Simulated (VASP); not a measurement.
# Ga2PdS2 (Amm2) in VASP: a series of runs, part 2 of 2

VASP 6.6.1. The steps go on from the part before.

## Step 4: Single point, PBE

File INCAR:

```
SYSTEM = Ga2PdS2
ALGO = Normal
EDIFF = 1E-6
ENCUT = 500
GGA = PE
GGA_COMPAT = .False.
ISIF = 2
ISMEAR = 0
LASPH = .True.
LCHARG = .True.
LELF = .True.
LREAL = .False.
LVHAR = .True.
LWAVE = .False.
NBANDS = 32
NELM = 120
PREC = Accurate
SIGMA = 0.15
```

File KPOINTS:

```
k-points
0
Gamma
  2 3 3
  0 0 0
```

File POSCAR:

```
Ga2PdS2
1.0
    4.2339812589      0.0000000000      0.0000000000
    0.0000000000      3.4974124394      3.6741362711
    0.0000000000     -3.4974124394      3.6741362711
Ga Pd S
2 1 2
Direct
    0.0000000000      0.5063816957      0.8978668798
    0.0000000000      0.8978668798      0.5063816957
    0.0000000000      0.3942089803      0.3942089803
    0.5000000000      0.6285458261      0.6285458261
    0.0000000000      0.0589701082      0.0589701082
```

Potentials or basis: VASP PAW PBE potentials, release 64 (Ga_d, Pd, S).

On the command line:

```console
$ cat potpaw_PBE.64/Ga_d/POTCAR potpaw_PBE.64/Pd/POTCAR potpaw_PBE.64/S/POTCAR > POTCAR
$ mpirun -np 1 vasp_std > vasp.out
```

OUTCAR:

```text
SYSTEM = Ga2PdS2
   EDIFF = 1E-6
   ENCUT = 500
   GGA = PE
   ISIF = 2
   ISMEAR = 0
   LASPH = .True.
   LREAL = .False.
   NELM = 120
   PREC = Accurate

 ion  position               nearest neighbor table
   1  0.000  0.506  0.898-   5 2.37   3 2.55   4 2.58   4 2.58   3 2.64   2 2.74
   2  0.000  0.898  0.506-   5 2.37   3 2.55   4 2.58   4 2.58   3 2.64   1 2.74
   3  0.000  0.394  0.394-   5 2.46   2 2.55   1 2.55   1 2.64   2 2.64   4 2.73   4 2.73
   4  0.500  0.629  0.629-   1 2.58   2 2.58   1 2.58   2 2.58   3 2.73   3 2.73
   5  0.000  0.059  0.059-   1 2.37   2 2.37   3 2.46

  LATTYP: Found a base centered orthorhombic cell.
 ALAT       =     6.9948248788
 B/A-ratio  =     1.0505298802
 C/A-ratio  =     0.6053019671

  Lattice vectors:

 A1 = (   0.0000000000,   3.4974124394,  -3.6741362711)
 A2 = (   0.0000000000,   3.4974124394,   3.6741362711)
 A3 = (   4.2339812589,   0.0000000000,   0.0000000000)

Analysis of symmetry for initial positions (statically):
=====================================================================
 Subroutine PRICEL returns:
 Original cell was already a primitive cell.

 Routine SETGRP: Setting up the symmetry group for a
 base centered orthorhombic supercell.

 Subroutine GETGRP returns: Found  4 space group operations
 (whereof  4 operations were pure point group operations)
 out of a pool of  8 trial point group operations.

The static configuration has the point symmetry C_2v.

Analysis of symmetry for dynamics (positions and initial velocities):
=====================================================================
 Subroutine PRICEL returns:
 Original cell was already a primitive cell.

 Routine SETGRP: Setting up the symmetry group for a
 base centered orthorhombic supercell.

 Subroutine GETGRP returns: Found  4 space group operations
 (whereof  4 operations were pure point group operations)
 out of a pool of  8 trial point group operations.

The dynamic configuration has the point symmetry C_2v.

 Subroutine INISYM returns: Found  4 space group operations
 (whereof  4 operations are pure point group operations),
 and found     1 'primitive' translations

----------------------------------------------------------------------------------------

                                     Primitive cell

  volume of cell :     108.8131

  direct lattice vectors                    reciprocal lattice vectors
     4.233981259  0.000000000  0.000000000     0.236184324  0.000000000  0.000000000
     0.000000000  3.497412439  3.674136271     0.000000000  0.142962836  0.136086406
     0.000000000 -3.497412439  3.674136271     0.000000000 -0.142962836  0.136086406

  length of vectors
     4.233981259  5.072590178  5.072590178     0.236184324  0.197377512  0.197377512

  position of ions in fractional coordinates (direct lattice)
     0.000000000  0.506381696  0.897866880
     0.000000000  0.897866880  0.506381696
     0.000000000  0.394208980  0.394208980
     0.500000000  0.628545826  0.628545826
     0.000000000  0.058970108  0.058970108

  ion indices of the primitive-cell ions
   primitive index   ion index
                 1           1
                 2           2
[... 27 lines left out ...]

 Found      8 irreducible k-points:

 Following reciprocal coordinates:
            Coordinates               Weight
  0.000000  0.000000  0.000000      1.000000
  0.500000  0.000000  0.000000      1.000000
  0.000000  0.333333 -0.000000      4.000000
  0.500000  0.333333 -0.000000      4.000000
  0.000000  0.333333  0.333333      2.000000
  0.500000  0.333333  0.333333      2.000000
  0.000000 -0.333333  0.333333      2.000000
  0.500000 -0.333333  0.333333      2.000000
   k-points           NKPTS =      8   k-points in BZ     NKDIM =      8   number of bands    NBANDS=     32
   number of dos      NEDOS =    301   number of ions     NIONS =      5
   total plane-waves  NPLWV =  51200
   dimension x,y,z NGX =    32 NGY =   40 NGZ =   40
   dimension x,y,z NGXF=    64 NGYF=   80 NGZF=   80
   ions per type =               2   1   2
   NGX,Y,Z   is equivalent  to a cutoff of  12.56, 13.11, 13.11 a.u.
   NGXF,Y,Z  is equivalent  to a cutoff of  25.13, 26.22, 26.22 a.u.
 SYSTEM =  Ga2PdS2
   PREC   = accura    normal or accurate (medium, high low for compatibility)
   ISTART =      0    job   : 0-new  1-cont  2-samecut
   ICHARG =      2    charge: 1-file 2-atom 10-const
   ISPIN  =      1    spin polarized calculation?
   LNONCOLLINEAR =      F non collinear calculations
   LSORBIT =      F    spin-orbit coupling
   LASPH  =      T    aspherical Exc in radial PAW
   ENCUT  =  500.0 eV  36.75 Ry    6.06 a.u.   7.72  9.25  9.25*2*pi/ulx,y,z
   NELM   =    120;   NELMIN=  2; NELMDL= -5     # of ELM steps
   EDIFF  = 0.1E-05   stopping-criterion for ELM
   LREAL  =      F    real-space projection
   EDIFFG = 0.1E-04   stopping-criterion for IOM
   NSW    =      0    number of steps for IOM
   IBRION =     -1    ionic relax: 0-MD 1-quasi-New 2-CG
   NFREE  =      0    steps in history (QN), initial steepest desc. (CG)
   ISIF   =      2    stress and relaxation
   ISYM   =      2    0-nonsym 1-usesym 2-fastsym
   POTIM  = 0.5000    time-step for ionic-motion
   TEBEG  =    0.0;   TEEND  =   0.0 temperature during run
   PSTRESS=    0.0 pullay stress
   NELECT =      48.0000    total number of electrons
   NUPDOWN=      -1.0000    fix difference up-down
   EMIN   =  10.00;   EMAX   =-10.00  energy-range for DOS
   EFERMI =   0.00;   METHOD = LEGACY
   ISMEAR =     0;   SIGMA  =   0.15  broadening in eV -4-tet -1-fermi 0-gaus
   EFERMI_NEDOS =   21; number of points for ismear=-14 and -15
   IALGO  =     38    algorithm
   IMIX   =      4    mixing-type and parameters
     AMIX     =   0.40;   BMIX     =  1.00
     AMIX_MAG =   1.60;   BMIX_MAG =  1.00
  volume/ion in A,a.u.               =      21.76       146.86
  Fermi-wavevector in a.u.,A,eV,Ry     =   1.246221  2.355015 21.130740  1.553066
  Thomas-Fermi vector in A             =   2.380408
   LORBIT       =      0    0 simple, 1 ext, 2 COOP (PROOUT), +10 PAW based schemes
   GGA     = PE    functional components
   LHFCALC =     F    Hartree Fock is set to
   AEXX    =    0.0000 exact exchange contribution
   IVDW    =     0    specifies the selected vdW correction
   LEPSILON=     F    determine dielectric tensor
   LRPA    =     F    only Hartree local field effects (RPA)
 non-spin polarized calculation
 Gauss-broadening in eV      SIGMA  =   0.15
  energy-cutoff  :      500.00
  volume of cell :      108.81
 maximum number of plane-waves:      2791
 NGX is ok and might be reduce to    32

 number of electron      47.9999991 magnetization

 Free energy of the ion-electron system (eV)
  ---------------------------------------------------
  ext. energy  EPLUGINS =         0.00000000
  ---------------------------------------------------
  free energy    TOTEN  =       -20.36312932 eV

  energy without entropy =      -20.35363835  energy(sigma->0) =      -20.35838383

 E-fermi :   4.2033     XC(G=0):  -9.6447

 val. band max:        4.2029685989   @ k =   0.5000   0.3333   0.3333
 cond. band min:       4.6802379459   @ k =   0.0000   0.3333  -0.0000
 fundamental gap:      0.4772693470
 Fermi energy:         4.2032556552

 k-point     1 :       0.0000    0.0000    0.0000
  band No.  band energies     occupation
      1     -11.0605      2.00000
      2     -10.9092      2.00000
      3     -10.8348      2.00000
      4     -10.8309      2.00000
      5     -10.7833      2.00000
      6     -10.7597      2.00000
[... 269 lines left out ...]
     31      10.5121      0.00000
     32      11.5439      0.00000

------------------------ aborting loop because EDIFF is reached ----------------------------------------

  FORCE on cell =-STRESS in cart. coord.  units (eV):
  Direction    XX          YY          ZZ          XY          YZ          ZX
  --------------------------------------------------------------------------------------
  -------------------------------------------------------------------------------------
  Total       -0.0882493      0.2827502      0.0394328      0.0000000      0.0000000      0.0000000
  in kB       -1.2993938      4.1632490      0.5806139      0.0000000      0.0000000      0.0000000
  external PRESSURE =       1.1481564 kB  Pullay stress =       0.0000000 kB

 VOLUME and BASIS-vectors are now :
 -----------------------------------------------------------------------------
  energy-cutoff  :      500.00
  volume of cell :      108.81
      direct lattice vectors                 reciprocal lattice vectors
     4.233981259  0.000000000  0.000000000     0.236184324  0.000000000  0.000000000
     0.000000000  3.497412439  3.674136271     0.000000000  0.142962836  0.136086406
     0.000000000 -3.497412439  3.674136271     0.000000000 -0.142962836  0.136086406

 POSITION                                       TOTAL-FORCE (eV/Angst)
 -----------------------------------------------------------------------------------
      0.00000     -1.36919      5.15940         0.000000     -0.030271      0.006763
      0.00000      1.36919      5.15940         0.000000      0.030271      0.006763
      0.00000      0.00000      2.89676         0.000000      0.000000     -0.016546
      2.11699      0.00000      4.61873         0.000000      0.000000     -0.005449
      0.00000      0.00000      0.43333         0.000000      0.000000      0.008470
 -----------------------------------------------------------------------------------
    total drift:                                0.000000     -0.000003      0.000078

  FREE ENERGIE OF THE ION-ELECTRON SYSTEM (eV)
  ---------------------------------------------------
  free  energy   TOTEN  =       -20.3631293188 eV

  energy  without entropy=      -20.3536383488  energy(sigma->0) =      -20.35838383
```

OSZICAR:

```text
N       E                     dE             d eps       ncg     rms          rms(c)
DAV:   1     0.400716984265E+03    0.40072E+03   -0.21202E+04   568   0.203E+03
DAV:   2     0.318877263540E+02   -0.36883E+03   -0.34646E+03   536   0.552E+02
DAV:   3    -0.184882323081E+02   -0.50376E+02   -0.49094E+02   616   0.141E+02
DAV:   4    -0.208312430830E+02   -0.23430E+01   -0.23378E+01   632   0.349E+01
DAV:   5    -0.208955303824E+02   -0.64287E-01   -0.64253E-01   648   0.504E+00    0.130E+01
DAV:   6    -0.204129805511E+02    0.48255E+00   -0.78129E-01   736   0.163E+01    0.824E+00
DAV:   7    -0.203949181994E+02    0.18062E-01   -0.56517E-01   632   0.699E+00    0.262E+00
DAV:   8    -0.203638142611E+02    0.31104E-01   -0.17077E-01   608   0.431E+00    0.922E-01
DAV:   9    -0.203622332212E+02    0.15810E-02   -0.11821E-02   728   0.112E+00    0.259E-01
DAV:  10    -0.203629889192E+02   -0.75570E-03   -0.48229E-03   664   0.554E-01    0.153E-01
DAV:  11    -0.203630093533E+02   -0.20434E-04   -0.33199E-04   680   0.162E-01    0.955E-02
DAV:  12    -0.203631268651E+02   -0.11751E-03   -0.21142E-04   576   0.936E-02    0.329E-02
DAV:  13    -0.203631267589E+02    0.10626E-06   -0.22793E-05   672   0.358E-02    0.952E-03
DAV:  14    -0.203631291628E+02   -0.24040E-05   -0.47998E-06   560   0.142E-02    0.418E-03
DAV:  15    -0.203631293188E+02   -0.15600E-06   -0.43677E-07   448   0.446E-03
   1 F= -.20363129E+02 E0= -.20358384E+02  d E =-.949097E-02
```

stdout:

```text
POSCAR found type information on POSCAR GaPdS
 POSCAR found :  3 types and       5 ions
 scaLAPACK will be used
 LDA part: xc-table for (Slater+PW92), standard interpolation
 POSCAR, INCAR and KPOINTS ok, starting setup
 FFT: planning ... GRIDC
 FFT: planning ... GRID_SOFT
 FFT: planning ... GRID
 WAVECAR not read
 entering main loop
```

It took 37 s on 1 thread of Intel Xeon 8481C, shared host; peak memory 0.22 GiB.

What came out:

* Free energy: -20.3631 eV
* Pressure: 0.1 GPa
* Largest force: 0.031 eV/Å
* Band gap on the k mesh: zero (bands 24 and 25 overlap by 0.32 eV)

Forces in eV/Å, atoms in the order of the input:
```
Ga   0.000 -0.030  0.007
Ga   0.000  0.030  0.007
Pd   0.000  0.000 -0.017
S    0.000  0.000 -0.005
S    0.000  0.000  0.008
```

Caveat: the k points lie up to 0.74 Å⁻¹ apart.

## Step 5: The runs side by side

| cell | k mesh | smearing | gap on the mesh (eV) | pressure (GPa) | largest force (eV/Å) |
| --- | --- | --- | --- | --- | --- |
| a = 4.234, b = 5.073, c = 5.073 Å, angles 87.2, 90.0, 90.0°, 5 atoms, atomic positions A | 4 × 4 × 4 | gaussian 0.1 eV | none | 0.5 | 0.60 |
| a = 4.275, b = 5.032, c = 5.032 Å, angles 99.4, 90.0, 90.0°, 5 atoms, atomic positions B | 4 × 4 × 4 | gaussian 0.1 eV | none | 0.2 | 0.01 |
| a = 4.234, b = 5.073, c = 5.073 Å, angles 87.2, 90.0, 90.0°, 5 atoms, atomic positions A | 2 × 3 × 3 | gaussian 0.15 eV | none | 0.1 | 0.03 |

Alike in all rows: task single point; level PBE; potentials or basis VASP PAW PBE potentials, release 64 (Ga_d, Pd, S); no spin polarisation; cutoff (eV) 500.

Caveats: all runs use coarse meshes.

Absolute energies hang on the potentials; compare differences alone.

The gap in the log of VASP goes by the Fermi energy; the results here count the filled bands.